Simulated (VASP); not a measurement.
# Li4Nb4O11 (a cell with a defect) in VASP: further runs, part 2 of 2

VASP 6.6.1. The steps go on from the part before.

### Step 3. Single point, PBEsol

Input file INCAR:

```
SYSTEM = Li4Nb4O11
PREC = Accurate ; ENCUT = 520
EDIFF = 1E-6 ; ISMEAR = 0
SIGMA = 0.05 ; LREAL = Auto
LASPH = .True. ; NELM = 60
ALGO = Normal ; ISIF = 2
LWAVE = .False. ; LCHARG = .False.
GGA = PS ; NBANDS = 80
NELECT = 128.0
```

Input file KPOINTS:

```
Automatic mesh
0
Gamma
  4 4 4
  0 0 0
```

Input file POSCAR:

```
Li4Nb4O11
1.0
    5.1825903872      0.0000000000      0.0000000000
    0.0000000000      2.9921699552     -4.5492247954
    0.0000000000      5.9843399104      4.5492247953
Li Nb O
4 4 11
Direct
    0.0000000000      0.5000000000      0.2500000000
    0.5000000000      0.0000000000      0.7500000000
    0.0000000000      0.5000000000      0.7500000000
    0.5000000000      0.0000000000      0.2500000000
    0.0000000000      0.0000000000      0.0000000000
    0.5000000000      0.5000000000      0.5000000000
    0.0000000000      0.0000000000      0.5000000000
    0.5000000000      0.5000000000      0.0000000000
    0.8795714442      0.0000000000      0.2500000000
    0.3795714442      0.5000000000      0.7500000000
    0.8102142779      0.6897857221      0.9397857221
    0.8102142779      0.3102142779      0.5602142779
    0.3102142779      0.8102142779      0.0602142779
    0.1204285558      0.0000000000      0.7500000000
    0.6204285558      0.5000000000      0.2500000000
    0.6897857221      0.8102142779      0.5602142779
    0.1897857221      0.3102142779      0.0602142779
    0.0581332961      0.6610594688      0.4397857221
    0.6897857221      0.1897857221      0.9397857221
```

Potentials or basis: VASP PAW PBE potentials, release 64 (Li_sv, Nb_sv, O).

The run is started by

```bash
cat potpaw_PBE.64/Li_sv/POTCAR potpaw_PBE.64/Nb_sv/POTCAR potpaw_PBE.64/O/POTCAR > POTCAR
mpirun -np 1 vasp_std > vasp.out
```

OUTCAR:

```text
SYSTEM = Li4Nb4O11
   PREC = Accurate
   ENCUT = 520
   EDIFF = 1E-6
   ISMEAR = 0
   LREAL = Auto
   LASPH = .True.
   NELM = 60
   ISIF = 2
   GGA = PS
   NELECT = 128.0

 ion  position               nearest neighbor table
   1  0.000  0.500  0.250-  18 1.65  15 1.97  17 1.97
   2  0.500  0.000  0.750-  14 1.97  16 1.97  19 1.97
   3  0.000  0.500  0.750-  10 1.97  11 1.97  12 1.97
   4  0.500  0.000  0.250-   9 1.97  13 1.97
   5  0.000  0.000  0.000-  13 1.98  19 1.98  14 1.98   9 1.98  17 1.98  11 1.98
   6  0.500  0.500  0.500-  12 1.98  10 1.98  15 1.98  16 1.98  18 2.50
   7  0.000  0.000  0.500-  18 1.89  16 1.98   9 1.98  14 1.98  12 1.98
   8  0.500  0.500  0.000-  11 1.98  17 1.98  15 1.98  10 1.98  13 1.98  19 1.98
   9  0.880  0.000  0.250-   4 1.97   5 1.98   7 1.98
  10  0.380  0.500  0.750-   3 1.97   6 1.98   8 1.98
  11  0.810  0.690  0.940-   3 1.97   8 1.98   5 1.98
  12  0.810  0.310  0.560-   3 1.97   6 1.98   7 1.98
  13  0.310  0.810  0.060-   4 1.97   5 1.98   8 1.98
  14  0.120  0.000  0.750-   2 1.97   5 1.98   7 1.98
  15  0.620  0.500  0.250-   1 1.97   6 1.98   8 1.98
  16  0.690  0.810  0.560-   2 1.97   7 1.98   6 1.98
  17  0.190  0.310  0.060-   1 1.97   8 1.98   5 1.98
  18  0.058  0.661  0.440-   1 1.65   7 1.89   6 2.50
  19  0.690  0.190  0.940-   2 1.97   5 1.98   8 1.98

  LATTYP: Found a simple monoclinic cell.
 ALAT       =     5.4450461228
 B/A-ratio  =     0.9517991713
 C/A-ratio  =     1.3805512169
 COS(beta)  =    -0.0681454888

  Lattice vectors:

 A1 = (   0.0000000000,   2.9921699552,  -4.5492247954)
 A2 = (  -5.1825903872,   0.0000000000,   0.0000000000)
 A3 = (   0.0000000000,   5.9843399104,   4.5492247953)

Analysis of symmetry for initial positions (statically):
=====================================================================
 Subroutine PRICEL returns:
 Original cell was already a primitive cell.

 Routine SETGRP: Setting up the symmetry group for a
 simple monoclinic supercell.

[... 176 lines left out ...]
   LORBIT       =      0    0 simple, 1 ext, 2 COOP (PROOUT), +10 PAW based schemes
   GGA     = PS    functional components
   LHFCALC =     F    Hartree Fock is set to
   AEXX    =    0.0000 exact exchange contribution
   IVDW    =     0    specifies the selected vdW correction
   LEPSILON=     F    determine dielectric tensor
   LRPA    =     F    only Hartree local field effects (RPA)
 non-spin polarized calculation
 Gauss-broadening in eV      SIGMA  =   0.05
  energy-cutoff  :      520.00
  volume of cell :      211.64
 maximum number of plane-waves:      5740
 NGX is ok and might be reduce to    40

 number of electron     127.9999966 magnetization

 Free energy of the ion-electron system (eV)
  ---------------------------------------------------
  ext. energy  EPLUGINS =         0.00000000
  ---------------------------------------------------
  free energy    TOTEN  =      -163.96517224 eV

  energy without entropy =     -163.96517224  energy(sigma->0) =     -163.96517224

 E-fermi :   4.2603     XC(G=0): -10.6960

 val. band max:        4.0054856761   @ k =   0.2500   0.0000   0.5000
 cond. band min:       4.5721505575   @ k =   0.0000   0.0000   0.5000
 fundamental gap:      0.5666648813
 Fermi energy:         4.2603248139

 k-point     1 :       0.0000    0.0000    0.0000
  band No.  band energies     occupation
      1     -51.8854      2.00000
      2     -51.3635      2.00000
      3     -50.3116      2.00000
      4     -50.2491      2.00000
      5     -39.2851      2.00000
      6     -38.1558      2.00000
[... 1885 lines left out ...]
     75       8.4544      0.00000
     76       8.7608      0.00000

 [... further k-points ...]

 [bands above 76 left out]

------------------------ aborting loop because EDIFF is reached ----------------------------------------

  FORCE on cell =-STRESS in cart. coord.  units (eV):
  Direction    XX          YY          ZZ          XY          YZ          ZX
  --------------------------------------------------------------------------------------
  -------------------------------------------------------------------------------------
  Total      -23.5806431    -21.7149664    -24.2412869     -0.7586528      0.3654619     -1.0933067
  in kB     -178.5148837   -164.3909663   -183.5162212     -5.7433049      2.7666924     -8.2767681
  external PRESSURE =    -175.4740237 kB  Pullay stress =       0.0000000 kB

 VOLUME and BASIS-vectors are now :
 -----------------------------------------------------------------------------
  energy-cutoff  :      520.00
  volume of cell :      211.64
      direct lattice vectors                 reciprocal lattice vectors
     5.182590387  0.000000000  0.000000000     0.192953702  0.000000000  0.000000000
     0.000000000  2.992169955 -4.549224795     0.000000000  0.111401872 -0.146545114
     0.000000000  5.984339910  4.549224795     0.000000000  0.111401872  0.073272557

 POSITION                                       TOTAL-FORCE (eV/Angst)
 -----------------------------------------------------------------------------------
      0.00000      2.99217     -1.13731        -0.690649     -2.130122     -0.697490
      2.59130      4.48825      3.41192         0.164096      0.642091      0.584562
      0.00000      5.98434      1.13731        -0.099575      0.425099      0.120121
      2.59130      1.49608      1.13731         0.604554     -1.228521     -0.433476
      0.00000      0.00000      0.00000        -0.278421      0.046295      0.164108
      2.59130      4.48825     -0.00000         3.262540      3.231667     -2.164826
[... 11 lines left out ...]
      0.30128      4.60983     -1.00662         4.824441      1.774992      0.363417
      3.57488      6.19187      3.41192        -0.025234      0.173236     -0.151489
 -----------------------------------------------------------------------------------
    total drift:                               -0.002707      0.001431      0.000344

  FREE ENERGIE OF THE ION-ELECTRON SYSTEM (eV)
  ---------------------------------------------------
  free  energy   TOTEN  =      -163.9651722437 eV

  energy  without entropy=     -163.9651722437  energy(sigma->0) =     -163.96517224
```

OSZICAR:

```text
N       E                     dE             d eps       ncg     rms          rms(c)
DAV:   1     0.147199527474E+04    0.14720E+04   -0.67644E+04  5760   0.169E+03
DAV:   2    -0.340069933665E+02   -0.15060E+04   -0.14345E+04  7000   0.602E+02
DAV:   3    -0.187375273865E+03   -0.15337E+03   -0.15166E+03  8488   0.175E+02
DAV:   4    -0.199678847094E+03   -0.12304E+02   -0.12263E+02 10480   0.449E+01
DAV:   5    -0.200660933238E+03   -0.98209E+00   -0.98111E+00  8984   0.954E+00    0.360E+01
DAV:   6    -0.165315245480E+03    0.35346E+02   -0.16050E+02  7768   0.558E+01    0.150E+01
DAV:   7    -0.164438954743E+03    0.87629E+00   -0.19083E+01  8488   0.193E+01    0.730E+00
DAV:   8    -0.164087259088E+03    0.35170E+00   -0.26161E+00  9816   0.780E+00    0.461E+00
DAV:   9    -0.163961510737E+03    0.12575E+00   -0.68120E-01  8384   0.406E+00    0.136E+00
DAV:  10    -0.163965225366E+03   -0.37146E-02   -0.82987E-02  8456   0.141E+00    0.627E-01
DAV:  11    -0.163964845142E+03    0.38022E-03   -0.12196E-02  9152   0.572E-01    0.243E-01
DAV:  12    -0.163965115419E+03   -0.27028E-03   -0.28886E-03  8376   0.297E-01    0.814E-02
DAV:  13    -0.163965156658E+03   -0.41238E-04   -0.49339E-04  9160   0.106E-01    0.459E-02
DAV:  14    -0.163965167461E+03   -0.10804E-04   -0.73517E-05  6824   0.395E-02    0.159E-02
DAV:  15    -0.163965171827E+03   -0.43653E-05   -0.18895E-05  9064   0.262E-02    0.852E-03
DAV:  16    -0.163965172244E+03   -0.41699E-06   -0.21306E-06  4800   0.886E-03
   1 F= -.16396517E+03 E0= -.16396517E+03  d E =-.470412E-14
```

It took 21 min on 1 thread of Intel Xeon 8259CL, shared host; peak memory 0.52 GiB.

What came out:

```
Free energy   : -163.9652 eV
Largest force : 5.153 eV/Å
```

Forces in eV/Å, atoms in the order of the input:
```
Li  -0.691 -2.130 -0.697
Li   0.164  0.642  0.585
Li  -0.100  0.425  0.120
Li   0.605 -1.229 -0.433
Nb  -0.278  0.046  0.164
Nb   3.263  3.232 -2.165
Nb  -2.390 -1.455  3.019
Nb   0.217 -0.232 -0.160
O    0.633  1.619  0.018
O   -0.021 -2.491 -1.348
O   -0.217  0.065 -0.030
O   -2.217 -0.518 -0.407
O    0.081  0.127  0.158
O    0.363 -1.660 -1.696
O   -1.383  1.783  1.974
O   -3.061 -0.337  0.486
O    0.233  0.165  0.201
O    4.824  1.775  0.363
O   -0.025  0.173 -0.151
```

Caveat: the cell carries a net charge on a neutralising background, which shifts energy and pressure; the cell differs from its parent crystal (atoms taken out, atom 18 moved 0.000 of the way to it and -0.700 Å across, host rigid); the cell is charged against a uniform background, so pressure and absolute levels hang on convention; the cutoff is under 1.25 times the usual one of these potentials, so pressure, stress and relaxed cells hold a basis-set (Pulay) error; the PAW data sets were made with another functional, which shifts forces and pressure a little.

### Step 4. Single point, PBEsol

Input file INCAR:

```
SYSTEM = Li4Nb4O11
PREC = Accurate
ENCUT = 520
EDIFF = 1E-6
ISMEAR = 0
SIGMA = 0.05
LREAL = Auto
LASPH = .TRUE.
NELM = 100
ALGO = Normal
ISIF = 2
LWAVE = .FALSE.
LCHARG = .FALSE.
GGA = PS
NELECT = 128.0
NBANDS = 80
```

Input file KPOINTS:

```
regular mesh
0
G
  4 4 4
  0 0 0
```

Edit POSCAR of step 3 so:

```diff
@@ -25,3 +25,3 @@
     0.1897857221      0.3102142779      0.0602142779
-    0.0581332961      0.6610594688      0.4397857221
+    0.1421500066      0.5039835187      0.4397857221
     0.6897857221      0.1897857221      0.9397857221
```

The run is started by

```bash
cat potpaw_PBE.64/Li_sv/POTCAR potpaw_PBE.64/Nb_sv/POTCAR potpaw_PBE.64/O/POTCAR > POTCAR
mpirun -np 1 vasp_std > vasp.out
```

It took 33 min on 1 thread of Intel Xeon 8259CL, shared host; peak memory 0.5 GiB.

Results (log left out):

* Free energy: -164.4273 eV
* Largest force: 5.690 eV/Å

Forces in eV/Å, atoms in the order of the input:
```
Li  -1.259 -2.338 -1.581
Li   0.288  0.728  0.561
Li   0.114  0.304  0.197
Li   0.581 -1.169 -0.627
Nb  -0.240  0.019 -0.156
Nb   0.413  1.503 -1.418
Nb  -5.391  1.817  0.110
Nb   0.054 -0.384 -0.063
O    1.137  2.076  1.859
O    0.527 -1.105 -0.516
O    0.079  0.243 -0.298
O   -0.406 -2.104  2.593
O   -0.111  0.417  0.036
O    0.344 -2.853 -1.983
O   -0.469  1.284  1.396
O    0.481 -0.255 -0.961
O    0.014 -0.296  0.332
O    3.565  2.096  0.365
O    0.278  0.016  0.152
```

Levels at points of the mesh, in eV from the Fermi level:
| k point | band 61 | band 62 | band 63 | band 64 | band 65 | band 66 | band 67 | band 68 |
| --- | --- | --- | --- | --- | --- | --- | --- | --- |
| (0.00, 0.00, 0.00) | -0.85 | -0.53 | -0.49 | -0.40 | 0.61 | 0.99 | 1.38 | 1.60 |
| (0.50, 0.00, 0.00) | -1.01 | -0.93 | -0.48 | -0.41 | 0.33 | 1.45 | 1.61 | 2.12 |
| (0.00, 0.50, 0.00) | -1.09 | -0.93 | -0.51 | -0.48 | 0.92 | 1.48 | 1.78 | 2.04 |
| (0.50, 0.50, 0.00) | -1.04 | -0.98 | -0.91 | -0.88 | 0.42 | 1.34 | 1.42 | 1.58 |
| (0.00, 0.00, 0.50) | -0.94 | -0.51 | -0.44 | -0.36 | 0.58 | 1.00 | 1.91 | 2.17 |
| (0.50, 0.00, 0.50) | -0.82 | -0.69 | -0.48 | -0.41 | 0.30 | 1.69 | 1.97 | 2.18 |
| (0.00, 0.50, 0.50) | -0.88 | -0.75 | -0.49 | -0.47 | 1.00 | 1.62 | 1.94 | 2.20 |
| (0.50, 0.50, 0.50) | -1.04 | -1.01 | -0.91 | -0.84 | 0.39 | 1.45 | 1.94 | 2.14 |

Caveat: the cell carries a net charge on a neutralising background, which shifts energy and pressure; the cell differs from its parent crystal (atoms taken out, atom 18 moved 0.333 of the way to it and -0.467 Å across, host rigid); the cell is charged against a uniform background, so pressure and absolute levels hang on convention; the cutoff is under 1.25 times the usual one of these potentials, so pressure, stress and relaxed cells hold a basis-set (Pulay) error; the PAW data sets were made with another functional, which shifts forces and pressure a little.
